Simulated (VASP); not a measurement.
# TiS2 in VASP: single point with LDA

Aim: the single point of TiS2 with LDA.

Everything below comes from runs of VASP 6.6.1. Logs are shortened: lines on timing, memory, paths and dates and some standing lists are left out, and cuts for length are marked.

## (1) The cell of the first run

The cell holds a slab with vacuum, 3 atoms: a = 3.284 Å, b = 3.284 Å, c = 24.220 Å, α = 90.00°, β = 90.00°, γ = 120.00°.

## (2) Single point, LDA

Input file INCAR:

```
SYSTEM = TiS2
PREC = Accurate
ENCUT = 400
EDIFF = 1E-6
ISMEAR = 0
SIGMA = 0.04
LREAL = .FALSE.
LASPH = .TRUE.
NELM = 120
ALGO = Normal
ISIF = 2
LWAVE = .FALSE.
LCHARG = .FALSE.
LDIPOL = .TRUE.
IDIPOL = 3
DIPOL = 0.5 0.5 0.627
NBANDS = 19
GGA_COMPAT = .FALSE.
NELMDL = -8
```

Input file KPOINTS:

```
regular mesh
0
G
  12 12 1
  0 0 0
```

Input file POSCAR:

```
TiS2
1.0
    3.2835528248      0.0000000000      0.0000000000
   -1.6417764124      2.8436401610      0.0000000000
    0.0000000000      0.0000000000     24.2200000000
S Ti
2 1
Direct
    0.0000000000      0.0000000000      0.5676111382
    0.6666666667      0.3333333333      0.6859834547
    0.3333333333      0.6666666667      0.6267233064
```

Potentials or basis: VASP PAW LDA potentials, release 64 (S, Ti_sv).

Launch:

```console
cat potpaw_LDA.64/S/POTCAR potpaw_LDA.64/Ti_sv/POTCAR > POTCAR
mpirun -np 1 vasp_std > vasp.out
```

OUTCAR:

```text
SYSTEM = TiS2
   PREC = Accurate
   ENCUT = 400
   EDIFF = 1E-6
   ISMEAR = 0
   LREAL = .FALSE.
   LASPH = .TRUE.
   NELM = 120
   ISIF = 2
   NELMDL = -8

 ion  position               nearest neighbor table
   1  0.000  0.000  0.568-   3 2.38   3 2.38   3 2.38
   2  0.667  0.333  0.686-   3 2.38   3 2.38   3 2.38
   3  0.333  0.667  0.627-   1 2.38   1 2.38   1 2.38   2 2.38   2 2.38   2 2.38

  LATTYP: Found a hexagonal cell.
 ALAT       =     3.2835528248
 C/A-ratio  =     7.3761566487

  Lattice vectors:

 A1 = (   3.2835528248,   0.0000000000,   0.0000000000)
 A2 = (  -1.6417764124,   2.8436401610,   0.0000000000)
 A3 = (   0.0000000000,   0.0000000000,  24.2200000000)

Analysis of symmetry for initial positions (statically):
=====================================================================
 Subroutine PRICEL returns:
 Original cell was already a primitive cell.

 Routine SETGRP: Setting up the symmetry group for a
 hexagonal supercell.

 Subroutine GETGRP returns: Found  6 space group operations
 (whereof  6 operations were pure point group operations)
 out of a pool of 24 trial point group operations.

The static configuration has the point symmetry C_3v.

Analysis of symmetry for dynamics (positions and initial velocities):
=====================================================================
 Subroutine PRICEL returns:
 Original cell was already a primitive cell.

 Routine SETGRP: Setting up the symmetry group for a
 hexagonal supercell.

 Subroutine GETGRP returns: Found  6 space group operations
 (whereof  6 operations were pure point group operations)
 out of a pool of 24 trial point group operations.

The dynamic configuration has the point symmetry C_3v.

 Subroutine INISYM returns: Found  6 space group operations
 (whereof  6 operations are pure point group operations),
 and found     1 'primitive' translations

----------------------------------------------------------------------------------------

                                     Primitive cell

  volume of cell :     226.1480

  direct lattice vectors                    reciprocal lattice vectors
     3.283552825  0.000000000  0.000000000     0.304548169  0.175830967  0.000000000
    -1.641776412  2.843640161  0.000000000     0.000000000  0.351661934  0.000000000
     0.000000000  0.000000000 24.220000000     0.000000000  0.000000000  0.041288192

  length of vectors
     3.283552825  3.283552825 24.220000000     0.351661934  0.351661934  0.041288192

  position of ions in fractional coordinates (direct lattice)
     0.000000000  0.000000000  0.567611138
     0.666666667  0.333333333  0.685983455
     0.333333333  0.666666667  0.626723306

  ion indices of the primitive-cell ions
   primitive index   ion index
                 1           1
                 2           2
                 3           3

----------------------------------------------------------------------------------------

 KPOINTS: regular mesh

Automatic generation of k-mesh.
 Grid dimensions read from file:
 generate k-points for:   12   12    1

 Generating k-lattice:

  Cartesian coordinates                     Fractional coordinates (reciprocal lattice)
     0.025379014  0.014652581  0.000000000     0.083333333  0.000000000  0.000000000
     0.000000000  0.029305161  0.000000000     0.000000000  0.083333333  0.000000000
     0.000000000  0.000000000  0.041288192     0.000000000  0.000000000  1.000000000

  Length of vectors
     0.029305161  0.029305161  0.041288192

  Shift w.r.t. Gamma in fractional coordinates (k-lattice)
     0.000000000  0.000000000  0.000000000

 Subroutine IBZKPT returns following result:
 ===========================================

 Found     19 irreducible k-points:

 Following reciprocal coordinates:
            Coordinates               Weight
  0.000000  0.000000  0.000000      1.000000
  0.083333  0.000000  0.000000      6.000000
  0.166667  0.000000  0.000000      6.000000
  0.250000  0.000000  0.000000      6.000000
  0.333333  0.000000  0.000000      6.000000
  0.416667  0.000000  0.000000      6.000000
[... 11 lines left out ...]
  0.333333  0.250000  0.000000     12.000000
  0.333333  0.333333  0.000000      2.000000
   k-points           NKPTS =     19   k-points in BZ     NKDIM =     19   number of bands    NBANDS=     19
   number of dos      NEDOS =    301   number of ions     NIONS =      3
   total plane-waves  NPLWV =  92160
   dimension x,y,z NGX =    24 NGY =   24 NGZ =  160
   dimension x,y,z NGXF=    48 NGYF=   48 NGZF=  320
   ions per type =               2   1
   NGX,Y,Z   is equivalent  to a cutoff of  12.15, 12.15, 10.98 a.u.
   NGXF,Y,Z  is equivalent  to a cutoff of  24.30, 24.30, 21.96 a.u.
 SYSTEM =  TiS2
   PREC   = accura    normal or accurate (medium, high low for compatibility)
   ISTART =      0    job   : 0-new  1-cont  2-samecut
   ICHARG =      2    charge: 1-file 2-atom 10-const
   ISPIN  =      1    spin polarized calculation?
   LNONCOLLINEAR =      F non collinear calculations
   LSORBIT =      F    spin-orbit coupling
   LASPH  =      T    aspherical Exc in radial PAW
   ENCUT  =  400.0 eV  29.40 Ry    5.42 a.u.   5.35  5.35 39.50*2*pi/ulx,y,z
   NELM   =    120;   NELMIN=  2; NELMDL= -8     # of ELM steps
   EDIFF  = 0.1E-05   stopping-criterion for ELM
   LREAL  =      F    real-space projection
   EDIFFG = 0.1E-04   stopping-criterion for IOM
   NSW    =      0    number of steps for IOM
   IBRION =     -1    ionic relax: 0-MD 1-quasi-New 2-CG
   NFREE  =      0    steps in history (QN), initial steepest desc. (CG)
   ISIF   =      2    stress and relaxation
   ISYM   =      2    0-nonsym 1-usesym 2-fastsym
   POTIM  = 0.5000    time-step for ionic-motion
   TEBEG  =    0.0;   TEEND  =   0.0 temperature during run
   PSTRESS=    0.0 pullay stress
   NELECT =      24.0000    total number of electrons
   NUPDOWN=      -1.0000    fix difference up-down
   EMIN   =  10.00;   EMAX   =-10.00  energy-range for DOS
   EFERMI =   0.00;   METHOD = LEGACY
   ISMEAR =     0;   SIGMA  =   0.04  broadening in eV -4-tet -1-fermi 0-gaus
   EFERMI_NEDOS =   21; number of points for ismear=-14 and -15
   IALGO  =     38    algorithm
   IMIX   =      4    mixing-type and parameters
     AMIX     =   0.40;   BMIX     =  1.00
     AMIX_MAG =   1.60;   BMIX_MAG =  1.00
  volume/ion in A,a.u.               =      75.38       508.71
  Fermi-wavevector in a.u.,A,eV,Ry     =   0.775082  1.464693  8.173729  0.600752
  Thomas-Fermi vector in A             =   1.877274
   LORBIT       =      0    0 simple, 1 ext, 2 COOP (PROOUT), +10 PAW based schemes
   GGA     = CA    functional components
   LHFCALC =     F    Hartree Fock is set to
   AEXX    =    0.0000 exact exchange contribution
   IVDW    =     0    specifies the selected vdW correction
   LEPSILON=     F    determine dielectric tensor
   LRPA    =     F    only Hartree local field effects (RPA)
 non-spin polarized calculation
 Gauss-broadening in eV      SIGMA  =   0.04
  energy-cutoff  :      400.00
  volume of cell :      226.15
 maximum number of plane-waves:      4171
 NGX is ok and might be reduce to    24
   NGX = 11   NGY = 11   NGZ = 79

 dipolmoment           0.000000      0.000000     -0.000001 electrons x Angstroem

 number of electron      23.9999993 magnetization

 dipolmoment           0.000000      0.000000      0.000510 electrons x Angstroem

 Free energy of the ion-electron system (eV)
  ---------------------------------------------------
  ext. energy  EPLUGINS =         0.00000000
  ---------------------------------------------------
  free energy    TOTEN  =       -21.82879588 eV

  energy without entropy =      -21.82812111  energy(sigma->0) =      -21.82845850

 E-fermi :  -3.1372     XC(G=0):  -2.9852

 val. band max:       -3.1429846639   @ k =   0.5000   0.0000   0.0000
 cond. band min:      -3.0884795164   @ k =   0.4167   0.0000   0.0000
 fundamental gap:      0.0545051475
 Fermi energy:        -3.1371600927

 k-point     1 :       0.0000    0.0000    0.0000
  band No.  band energies     occupation
      1     -59.7411      2.00000
      2     -36.4088      2.00000
      3     -36.3160      2.00000
      4     -36.3160      2.00000
      5     -16.8570      2.00000
      6     -15.5871      2.00000
[... 11 lines left out ...]
     18       2.2791      0.00000
     19       2.4633      0.00000

 k-point     2 :       0.0833    0.0000    0.0000
  band No.  band energies     occupation
      1     -59.7395      2.00000
      2     -36.4060      2.00000
      3     -36.3298      2.00000
      4     -36.3191      2.00000
      5     -16.7625      2.00000
      6     -15.5515      2.00000
[... 11 lines left out ...]
     18       2.4340      0.00000
     19       2.6006      0.00000

 k-point     3 :       0.1667    0.0000    0.0000
  band No.  band energies     occupation
      1     -59.7355      2.00000
      2     -36.3982      2.00000
      3     -36.3676      2.00000
      4     -36.3275      2.00000
      5     -16.4919      2.00000
      6     -15.4514      2.00000
[... 11 lines left out ...]
     18       2.8309      0.00000
     19       2.9912      0.00000

 k-point     4 :       0.2500    0.0000    0.0000
  band No.  band energies     occupation
      1     -59.7301      2.00000
      2     -36.4191      2.00000
      3     -36.3872      2.00000
      4     -36.3391      2.00000
      5     -16.0864      2.00000
      6     -15.3055      2.00000
[... 297 lines left out ...]
     18       4.4479      0.00000
     19       4.6793      0.00000

 k-point    18 :       0.3333    0.2500    0.0000
  band No.  band energies     occupation
      1     -59.7170      2.00000
      2     -36.4823      2.00000
      3     -36.4230      2.00000
      4     -36.3622      2.00000
      5     -14.9321      2.00000
      6     -14.8555      2.00000
[... 11 lines left out ...]
     18       4.5496      0.00000
     19       4.8027      0.00000

 k-point    19 :       0.3333    0.3333    0.0000
  band No.  band energies     occupation
      1     -59.7163      2.00000
      2     -36.4569      2.00000
      3     -36.4567      2.00000
      4     -36.3608      2.00000
      5     -14.8475      2.00000
      6     -14.8364      2.00000
[... 11 lines left out ...]
     18       4.5823      0.00000
     19       5.3635      0.00000

------------------------ aborting loop because EDIFF is reached ----------------------------------------

 vacuum level on the upper side and lower side of the slab       (xc-potential included)        -0.003        -0.013

  FORCE on cell =-STRESS in cart. coord.  units (eV):
  Direction    XX          YY          ZZ          XY          YZ          ZX
  --------------------------------------------------------------------------------------
  -------------------------------------------------------------------------------------
  Total        0.6120595      0.6120595     -0.1459906      0.0000000      0.0000000      0.0000000
  in kB        4.3362215      4.3362215     -1.0342905      0.0000000      0.0000000      0.0000000
  external PRESSURE =       2.5460508 kB  Pullay stress =       0.0000000 kB

 VOLUME and BASIS-vectors are now :
 -----------------------------------------------------------------------------
  energy-cutoff  :      400.00
  volume of cell :      226.15
      direct lattice vectors                 reciprocal lattice vectors
     3.283552825  0.000000000  0.000000000     0.304548169  0.175830967  0.000000000
    -1.641776412  2.843640161  0.000000000     0.000000000  0.351661934  0.000000000
     0.000000000  0.000000000 24.220000000     0.000000000  0.000000000  0.041288192

 POSITION                                       TOTAL-FORCE (eV/Angst)
 -----------------------------------------------------------------------------------
      0.00000      0.00000     13.74754        -0.000000     -0.000000      0.002686
      1.64178      0.94788     16.61452        -0.000000      0.000000     -0.031357
     -0.00000      1.89576     15.17924         0.000000     -0.000000      0.028671
 -----------------------------------------------------------------------------------
    total drift:                                0.000000     -0.000000      0.000493

  FREE ENERGIE OF THE ION-ELECTRON SYSTEM (eV)
  ---------------------------------------------------
  free  energy   TOTEN  =       -21.8287958844 eV

  energy  without entropy=      -21.8281211135  energy(sigma->0) =      -21.82845850

 vacuum level on the upper side and lower side of the slab         2.811         2.801
```

It took 3.1 min on 1 thread of AMD EPYC, shared host; peak memory 0.21 GiB.

Results:

* Free energy: -21.8288 eV
* Largest force: 0.031 eV/Å
* Band gap on the k mesh: zero (bands 12 and 13 overlap by 0.43 eV)

Forces on the atoms (eV/Å):
```
S    0.000  0.000  0.003
S    0.000  0.000 -0.031
Ti   0.000  0.000  0.029
```
